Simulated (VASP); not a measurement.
# Hg2SbI (P6/mmm) in VASP: notebook

The runs below take Hg2SbI through single point, relaxation of cell and atoms, with PBE.

Everything below comes from runs of VASP 6.6.1. Logs are shortened: lines on timing, memory, paths and dates and some standing lists are left out, and cuts for length are marked.

### 1 The cell of the first run

The structure is hexagonal, space group P6/mmm (No. 191). Conventional cell: a = 5.433 Å, b = 5.433 Å, c = 6.169 Å, α = 90.00°, β = 90.00°, γ = 120.00°. Within 4.1 Å of Hg (site symmetry -6m2) lie 3 Hg at 3.14 Å and 3 Sb at 3.14 Å. Within 4.1 Å of Sb (site symmetry 6/mmm) lie 2 I at 3.08 Å and 6 Hg at 3.14 Å. I (site symmetry 6/mmm) has 2 Sb at 3.08 Å within 4.1 Å.

The cell was generated, and may not be a known phase.

### 2 Single point, PBE

Contents of INCAR:

```
ALGO = Normal ; EDIFF = 1E-6
ENCUT = 500 ; GGA = PE
GGA_COMPAT = False ; ISIF = 2
ISMEAR = 0 ; LASPH = True
LCHARG = False ; LREAL = False
LWAVE = False ; NBANDS = 26
NELM = 120 ; PREC = Accurate
SIGMA = 0.15
```

Contents of KPOINTS:

```
k-points
0
Gamma
  3 3 3
```

Contents of POSCAR:

```
Hg2SbI
1.0
    5.4328416611      0.0000000028      0.0000000000
   -2.7164208330      4.7049788919      0.0000000000
    0.0000000000      0.0000000000      6.1689498430
Hg Sb I
2 1 1
Direct
    0.3333333333      0.6666666667      0.5000000000
    0.6666666667      0.3333333333      0.5000000000
    0.0000000000      0.0000000000      0.5000000000
    0.0000000000      0.0000000000      0.0000000000
```

Potentials or basis: VASP PAW PBE potentials, release 64 (Hg, Sb, I).

Run with:

```sh
cat potpaw_PBE.64/Hg/POTCAR potpaw_PBE.64/Sb/POTCAR potpaw_PBE.64/I/POTCAR > POTCAR
mpirun -np 1 vasp_std > vasp.out
```

OUTCAR:

```text
EDIFF = 1E-6
   ENCUT = 500
   GGA = PE
   ISIF = 2
   ISMEAR = 0
   LASPH = True
   LREAL = False
   NELM = 120
   PREC = Accurate

 ion  position               nearest neighbor table
   1  0.333  0.667  0.500-   2 3.14   3 3.14   2 3.14   3 3.14   3 3.14   2 3.14
   2  0.667  0.333  0.500-   1 3.14   3 3.14   1 3.14   3 3.14   3 3.14   1 3.14
   3  0.000  0.000  0.500-   4 3.08   4 3.08   1 3.14   2 3.14   2 3.14   1 3.14   2 3.14   1 3.14

   4  0.000  0.000  0.000-   3 3.08   3 3.08

  LATTYP: Found a hexagonal cell.
 ALAT       =     5.4328416611
 C/A-ratio  =     1.1354922944

  Lattice vectors:

 A1 = (   5.4328416611,   0.0000000028,   0.0000000000)
 A2 = (  -2.7164208330,   4.7049788919,   0.0000000000)
 A3 = (   0.0000000000,   0.0000000000,   6.1689498430)

Analysis of symmetry for initial positions (statically):
=====================================================================
 Subroutine PRICEL returns:
 Original cell was already a primitive cell.

 Routine SETGRP: Setting up the symmetry group for a
 hexagonal supercell.

 Subroutine GETGRP returns: Found 24 space group operations
 (whereof 24 operations were pure point group operations)
 out of a pool of 24 trial point group operations.

The static configuration has the point symmetry D_6h.

Analysis of symmetry for dynamics (positions and initial velocities):
=====================================================================
 Subroutine PRICEL returns:
 Original cell was already a primitive cell.

 Routine SETGRP: Setting up the symmetry group for a
 hexagonal supercell.

 Subroutine GETGRP returns: Found 24 space group operations
 (whereof 24 operations were pure point group operations)
 out of a pool of 24 trial point group operations.

The dynamic configuration has the point symmetry D_6h.

 Subroutine INISYM returns: Found 24 space group operations
 (whereof 24 operations are pure point group operations),
 and found     1 'primitive' translations

----------------------------------------------------------------------------------------

                                     Primitive cell

  volume of cell :     157.6870

  direct lattice vectors                    reciprocal lattice vectors
     5.432841661  0.000000003  0.000000000     0.184065736  0.106270402  0.000000000
    -2.716420833  4.704978892  0.000000000    -0.000000000  0.212540805  0.000000000
     0.000000000  0.000000000  6.168949843     0.000000000  0.000000000  0.162102145

  length of vectors
     5.432841661  5.432841661  6.168949843     0.212540805  0.212540805  0.162102145

  position of ions in fractional coordinates (direct lattice)
     0.333333333  0.666666667  0.500000000
     0.666666667  0.333333333  0.500000000
     0.000000000  0.000000000  0.500000000
     0.000000000  0.000000000  0.000000000

  ion indices of the primitive-cell ions
   primitive index   ion index
                 1           1
                 2           2
                 3           3
                 4           4

----------------------------------------------------------------------------------------

 KPOINTS: k-points

Automatic generation of k-mesh.
 Grid dimensions read from file:
 generate k-points for:    3    3    3

 Generating k-lattice:

  Cartesian coordinates                     Fractional coordinates (reciprocal lattice)
     0.061355245  0.035423467  0.000000000     0.333333333  0.000000000  0.000000000
    -0.000000000  0.070846935  0.000000000    -0.000000000  0.333333333  0.000000000
     0.000000000  0.000000000  0.054034048     0.000000000  0.000000000  0.333333333

  Length of vectors
     0.070846935  0.070846935  0.054034048

  Shift w.r.t. Gamma in fractional coordinates (k-lattice)
     0.000000000  0.000000000  0.000000000

 Subroutine IBZKPT returns following result:
 ===========================================

 Found      6 irreducible k-points:

 Following reciprocal coordinates:
            Coordinates               Weight
  0.000000  0.000000  0.000000      1.000000
  0.333333  0.000000  0.000000      6.000000
  0.333333  0.333333  0.000000      2.000000
  0.000000  0.000000  0.333333      2.000000
  0.333333  0.000000  0.333333     12.000000
  0.333333  0.333333  0.333333      4.000000
   k-points           NKPTS =      6   k-points in BZ     NKDIM =      6   number of bands    NBANDS=     26
   number of dos      NEDOS =    301   number of ions     NIONS =      4
   total plane-waves  NPLWV =  76800
   dimension x,y,z NGX =    40 NGY =   40 NGZ =   48
   dimension x,y,z NGXF=    80 NGYF=   80 NGZF=   96
   ions per type =               2   1   1
   NGX,Y,Z   is equivalent  to a cutoff of  12.24, 12.24, 12.94 a.u.
   NGXF,Y,Z  is equivalent  to a cutoff of  24.48, 24.48, 25.87 a.u.
 SYSTEM =  unknown system
   PREC   = accura    normal or accurate (medium, high low for compatibility)
   ISTART =      0    job   : 0-new  1-cont  2-samecut
   ICHARG =      2    charge: 1-file 2-atom 10-const
   ISPIN  =      1    spin polarized calculation?
   LNONCOLLINEAR =      F non collinear calculations
   LSORBIT =      F    spin-orbit coupling
   LASPH  =      T    aspherical Exc in radial PAW
   ENCUT  =  500.0 eV  36.75 Ry    6.06 a.u.   9.91  9.91 11.25*2*pi/ulx,y,z
   NELM   =    120;   NELMIN=  2; NELMDL= -5     # of ELM steps
   EDIFF  = 0.1E-05   stopping-criterion for ELM
   LREAL  =      F    real-space projection
   EDIFFG = 0.1E-04   stopping-criterion for IOM
   NSW    =      0    number of steps for IOM
   IBRION =     -1    ionic relax: 0-MD 1-quasi-New 2-CG
   NFREE  =      0    steps in history (QN), initial steepest desc. (CG)
   ISIF   =      2    stress and relaxation
   ISYM   =      2    0-nonsym 1-usesym 2-fastsym
   POTIM  = 0.5000    time-step for ionic-motion
   TEBEG  =    0.0;   TEEND  =   0.0 temperature during run
   PSTRESS=    0.0 pullay stress
   NELECT =      36.0000    total number of electrons
   NUPDOWN=      -1.0000    fix difference up-down
   EMIN   =  10.00;   EMAX   =-10.00  energy-range for DOS
   EFERMI =   0.00;   METHOD = LEGACY
   ISMEAR =     0;   SIGMA  =   0.15  broadening in eV -4-tet -1-fermi 0-gaus
   EFERMI_NEDOS =   21; number of points for ismear=-14 and -15
   IALGO  =     38    algorithm
   IMIX   =      4    mixing-type and parameters
     AMIX     =   0.40;   BMIX     =  1.00
     AMIX_MAG =   1.60;   BMIX_MAG =  1.00
  volume/ion in A,a.u.               =      39.42       266.03
  Fermi-wavevector in a.u.,A,eV,Ry     =   1.000561  1.890787 13.621103  1.001123
  Thomas-Fermi vector in A             =   2.132926
   LORBIT       =      0    0 simple, 1 ext, 2 COOP (PROOUT), +10 PAW based schemes
   GGA     = PE    functional components
   LHFCALC =     F    Hartree Fock is set to
   AEXX    =    0.0000 exact exchange contribution
   IVDW    =     0    specifies the selected vdW correction
   LEPSILON=     F    determine dielectric tensor
   LRPA    =     F    only Hartree local field effects (RPA)
 non-spin polarized calculation
 Gauss-broadening in eV      SIGMA  =   0.15
  energy-cutoff  :      500.00
  volume of cell :      157.69
 maximum number of plane-waves:      4032
 NGX is ok and might be reduce to    40

 number of electron      36.0000000 magnetization

 Free energy of the ion-electron system (eV)
  ---------------------------------------------------
  ext. energy  EPLUGINS =         0.00000000
  ---------------------------------------------------
  free energy    TOTEN  =        -6.21303472 eV

  energy without entropy =       -6.19837606  energy(sigma->0) =       -6.20570539

 E-fermi :   2.5581     XC(G=0):  -8.0245

 val. band max:        2.2432033657   @ k =   0.0000   0.0000   0.3333
 cond. band min:       2.7050186351   @ k =   0.3333   0.0000   0.3333
 fundamental gap:      0.4618152694
 Fermi energy:         2.5581222034

 k-point     1 :       0.0000    0.0000    0.0000
  band No.  band energies     occupation
      1     -10.7883      2.00000
      2      -7.7806      2.00000
      3      -4.9323      2.00000
      4      -4.9323      2.00000
      5      -4.7877      2.00000
      6      -4.7877      2.00000
[... 18 lines left out ...]
     25       7.8570      0.00000
     26       7.8570      0.00000

 k-point     2 :       0.3333    0.0000    0.0000
  band No.  band energies     occupation
      1     -10.7444      2.00000
      2      -7.3959      2.00000
      3      -5.4009      2.00000
      4      -5.1501      2.00000
      5      -4.8157      2.00000
      6      -4.7378      2.00000
[... 18 lines left out ...]
     25       7.6425      0.00000
     26       8.0096      0.00000

 k-point     3 :       0.3333    0.3333    0.0000
  band No.  band energies     occupation
      1     -10.7243      2.00000
      2      -7.2584      2.00000
      3      -5.0479      2.00000
      4      -5.0479      2.00000
      5      -4.8795      2.00000
      6      -4.7894      2.00000
[... 18 lines left out ...]
     25       8.8869      0.00000
     26       9.4463      0.00000

 k-point     4 :       0.0000    0.0000    0.3333
  band No.  band energies     occupation
      1     -10.6495      2.00000
      2      -8.2530      2.00000
      3      -4.9263      2.00000
      4      -4.9263      2.00000
      5      -4.7876      2.00000
      6      -4.7876      2.00000
[... 18 lines left out ...]
     25       8.7038      0.00000
     26       8.7040      0.00000

 k-point     5 :       0.3333    0.0000    0.3333
  band No.  band energies     occupation
      1     -10.6224      2.00000
      2      -7.8983      2.00000
      3      -5.3978      2.00000
      4      -5.1485      2.00000
      5      -4.8438      2.00000
      6      -4.7435      2.00000
[... 18 lines left out ...]
     25       8.5259      0.00000
     26       8.8947      0.00000

 k-point     6 :       0.3333    0.3333    0.3333
  band No.  band energies     occupation
      1     -10.6095      2.00000
      2      -7.7580      2.00000
      3      -5.0473      2.00000
      4      -5.0473      2.00000
      5      -4.9021      2.00000
      6      -4.7985      2.00000
[... 18 lines left out ...]
     25       8.7698      0.00000
     26       9.4776      0.00000

------------------------ aborting loop because EDIFF is reached ----------------------------------------

  FORCE on cell =-STRESS in cart. coord.  units (eV):
  Direction    XX          YY          ZZ          XY          YZ          ZX
  --------------------------------------------------------------------------------------
  -------------------------------------------------------------------------------------
  Total        0.2059957      0.2059957      0.0705522     -0.0000000     -0.0000000      0.0000000
  in kB        2.0930168      2.0930168      0.7168445     -0.0000000     -0.0000000      0.0000000
  external PRESSURE =       1.6342927 kB  Pullay stress =       0.0000000 kB

 VOLUME and BASIS-vectors are now :
 -----------------------------------------------------------------------------
  energy-cutoff  :      500.00
  volume of cell :      157.69
      direct lattice vectors                 reciprocal lattice vectors
     5.432841661  0.000000003  0.000000000     0.184065736  0.106270402  0.000000000
    -2.716420833  4.704978892  0.000000000    -0.000000000  0.212540805  0.000000000
     0.000000000  0.000000000  6.168949843     0.000000000  0.000000000  0.162102145

 POSITION                                       TOTAL-FORCE (eV/Angst)
 -----------------------------------------------------------------------------------
     -0.00000      3.13665      3.08447        -0.000000     -0.000000      0.000000
      2.71642      1.56833      3.08447         0.000000     -0.000000      0.000000
      0.00000      0.00000      3.08447        -0.000000      0.000000      0.000000
      0.00000      0.00000      0.00000         0.000000      0.000000      0.000000
 -----------------------------------------------------------------------------------
    total drift:                               -0.000000      0.000000      0.000000

  FREE ENERGIE OF THE ION-ELECTRON SYSTEM (eV)
  ---------------------------------------------------
  free  energy   TOTEN  =        -6.2130347171 eV

  energy  without entropy=       -6.1983760623  energy(sigma->0) =       -6.20570539
```

Run time: 36 s. Hardware: 1 thread of Intel Xeon 8481C, shared host; peak memory 0.26 GiB.

What came out:

```
Free energy            : -6.2130 eV
Pressure               : 0.2 GPa
Band gap on the k mesh : zero (bands 18 and 19 overlap by 1.78 eV)
```

Caveat: the k points lie up to 0.45 Å⁻¹ apart, too coarse for converged energies and pressures of a metal; spin-orbit coupling is left out, which moves the levels of the heavy elements.

(Part 1 of 2 ends here.)

The gap in the log of VASP goes by the Fermi energy; the results here count the filled bands.